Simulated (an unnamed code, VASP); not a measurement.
# One calculation of LiTc12, two programs

```xyz
13
Lattice="5.4800 0.0000 0.0000 -4.1100 7.1187 0.0000 0.0000 0.0000 4.3950" Properties=species:S:1:pos:R:3 pbc="T T T"
Tc   -0.0021    0.0031   -0.0485
Tc    0.0135    1.6107    2.1528
Tc   -1.3507    2.3949   -0.0048
Tc   -1.3826    3.8044    2.1064
Tc   -2.8435    4.6741    0.1473
Tc   -2.8396    6.3947    2.0406
Tc    2.7449    0.1586    0.0984
Tc    2.7128    1.5679    2.2105
Tc    1.3486    2.3521    0.0529
Tc    1.3641    3.9599    2.2534
Tc    0.0910    4.6873    0.1635
Tc    0.0952    6.4069    2.0581
Li   -1.3751    5.5409    3.2998
```

Alike in both runs: functional PBE; dispersion D3(BJ); k mesh 4 × 3 × 4; occupations gaussian, width 0.15 eV; no spin polarisation.

The unnamed code relaxed the structure, and its values are those at the end. VASP's run is a single point on that final structure, the one shown.

```csv
,VASP,unnamed code
version,VASP 6.6.1,unnamed code
potentials or method,"VASP PAW PBE potentials, release 64 (Tc_pv, Li_sv)","scalar-relativistic, plane waves, PAW"
plane-wave cutoff (eV),520,600
valence electrons in the cell,159,183
```

```csv
,VASP,unnamed code,unnamed code less VASP
rms of the force components (eV/Å),0.021,0.004,-0.0173
```

VASP's potentials hold 159 valence electrons a cell and the unnamed code's 183, so a difference there can come from the potentials and not from the codes.

Noted on VASP's run: the cutoff is under 1.25 times that of the potentials, so the pressure is a little rough.

Run times:

|  | unnamed code | VASP |
| --- | --- | --- |
| wall time | 91 s | not given |
| run on | 4 threads | 1 core |
| processor | Intel Xeon Platinum 8259CL (Skylake/Cascade Lake) | Intel Xeon Platinum 8375C (Ice Lake) |
| launch command | `dft run input.yaml --threads 4 --pin off --max-ram 10240MiB --backend cpu --events-out ev --progress --plain --runs-dir out` | `mpirun -np 1 vasp_std > vasp.out` |

Each time is that of a single run on a host shared with other jobs, which can slow it. The unnamed code's time covers its whole relaxation, of 6 steps. The unnamed code was a development build. These times show the scale of the cost.
